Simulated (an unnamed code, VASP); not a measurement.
One calculation of BN, two programs

INCAR

```
SYSTEM = BN
PREC = Accurate
ENCUT = 520
EDIFF = 1E-6
ISMEAR = 0
SIGMA = 0.05
LREAL = .False.
LASPH = .True.
NELM = 60
ALGO = Normal
ISIF = 2
LWAVE = .False.
LCHARG = .False.
GGA = PS
NBANDS = 26
```

Contents of KPOINTS:

```
Automatic mesh
0
Gamma
  6 6 10
  0 0 0
```

File POSCAR:

```
BN
1.0
    4.2663000000      0.0000000000      0.0000000000
    0.0000000000      4.2663000000      0.0000000000
    0.0000000000      0.0000000000      2.5380337638
B N
4 4
Direct
    0.1741337327      0.8258662673      0.5000000000
    0.3258662673      0.3258662673      0.0000000000
    0.6741337327      0.6741337327      0.0000000000
    0.8258662673      0.1741337327      0.5000000000
    0.8123909516      0.8123909516      0.5000000000
    0.3123909516      0.6876090484      0.0000000000
    0.6876090484      0.3123909516      0.0000000000
    0.1876090484      0.1876090484      0.5000000000
```

Input for the unnamed code:

```yaml
crystal:
  lattice:
    - [4.2663, 0.0, 0.0]
    - [0.0, 4.2663, 0.0]
    - [0.0, 0.0, 2.5380337638]
  atoms:
    - { symbol: B, position: [0.1741337327, 0.8258662673, 0.5] }
    - { symbol: B, position: [0.3258662673, 0.3258662673, 0.0] }
    - { symbol: B, position: [0.6741337327, 0.6741337327, 0.0] }
    - { symbol: B, position: [0.8258662673, 0.1741337327, 0.5] }
    - { symbol: "N", position: [0.8123909516, 0.8123909516, 0.5] }
    - { symbol: "N", position: [0.3123909516, 0.6876090484, 0.0] }
    - { symbol: "N", position: [0.6876090484, 0.3123909516, 0.0] }
    - { symbol: "N", position: [0.1876090484, 0.1876090484, 0.5] }
basis:
  ecutwfc: 520.0
kpoints:
  mp_grid: { grid: [6, 6, 10] }
hamiltonian:
  xc: pbesol
  pseudopotentials: { kind: paw, paw: { folder: soft_1 } }
scf:
  occupations: { method: gaussian, width: 0.05 }
output:
  forces: true
  stress: true
  eigenvalues: true
```

Alike in both runs: task single point; functional PBEsol; k mesh 6 × 6 × 10; occupations gaussian, width 0.05 eV; no spin polarisation.

|  | VASP | unnamed code |
| --- | --- | --- |
| version | VASP 6.6.1 | unnamed code |
| potentials or method | VASP PAW PBE potentials, release 64 (B, N) | scalar-relativistic, plane waves, PAW |
| plane-wave cutoff (eV) | 520 | 520 |
| valence electrons in the cell | 32 | 32 |

```csv
,VASP,unnamed code,unnamed code less VASP
gap on the k mesh at the Fermi level (eV),4.48,4.49,+0.016
least direct gap on the mesh (eV),5.64,5.66,+0.016
pressure (GPa),25.1,24.0,-1.02
"traceless stress, the component that is largest in VASP (GPa)",-17.39,-17.30,+0.081
rms of the force components (eV/Å),0.253,0.242,-0.0106
```

VASP's potentials were made for PBE, not for PBEsol, and the unnamed code warns of the same on its side. Atom by atom the forces differ by 0.011 eV/Å (rms over components). With one functional, cell and mesh, what is left measures potentials, basis and numerics.

Run times:

- unnamed code: 4.9 s of wall time on 2 threads of an Arm Neoverse N1, started by `dft run input.yaml --threads 2 --pin off --max-ram 4096MiB --backend cpu --events-out ev --progress --plain --runs-dir out`.

Each time is that of a single run on a host shared with other jobs, which can slow it. A time includes anything else that the run computed. The unnamed code was a development build.
